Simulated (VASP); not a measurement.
The system is O.

```
O
1.0
     0.00000    2.39571    2.39571
     2.39571    0.00000    2.39571
     2.39571    2.39571    0.00000
O
2
Direct
  0.87500 0.87500 0.87500
  0.12500 0.12500 0.12500
```

- Program: VASP 6.6.1
- Task: relaxation of cell and atoms
- Functional: PBE
- Potentials or basis: VASP PAW PBE potentials, release 64 (O)
- Cutoff: 600 eV
- k mesh: 14 × 14 × 14
- Occupations: fermi-dirac, width 0.05 eV
- Spin: no spin polarisation

At the start: pressure -17.1 GPa; volume 13.75 Å³/atom.

Where does the relaxation end?

Over 6 steps the energy falls by 212.0 meV/atom and the volume is 10.65 Å³/atom (-22.6 %); space group Fd-3m (No. 227, to 0.1 Å) before and after.

Step by step:
| step | energy change (eV) | largest force (eV/Å) | pressure (GPa) | volume (Å³) |
| --- | --- | --- | --- | --- |
| 1 | 0.0000 | 0.0000 | -17.15 | 27.50 |
| 2 | -0.4145 | 0.0000 | -3.90 | 22.05 |
| 3 | -0.4239 | 0.0000 | -0.28 | 21.35 |
| 4 | -0.4238 | 0.0000 | 0.36 | 21.23 |
| 5 | -0.4239 | 0.0000 | -0.08 | 21.31 |
| 6 | -0.4239 | 0.0000 | 0.00 | 21.30 |

Final structure:
```
O
1.0
     0.00000    2.20001    2.20001
     2.20001    0.00000    2.20001
     2.20001    2.20001    0.00000
O
2
Cartesian
  3.8500 3.8500 3.8500
  0.5500 0.5500 0.5500
```

Caveat: the volume moved by over 15 % at a fixed basis, so the end points are rough.

Timing: the PBE cell relaxation behind this (2 atoms in its input) took 44 s of wall time on one MPI rank of Intel Xeon 8481C. The command was `mpirun -np 1 vasp_std > vasp.out`. The host was shared, so the time is rough.
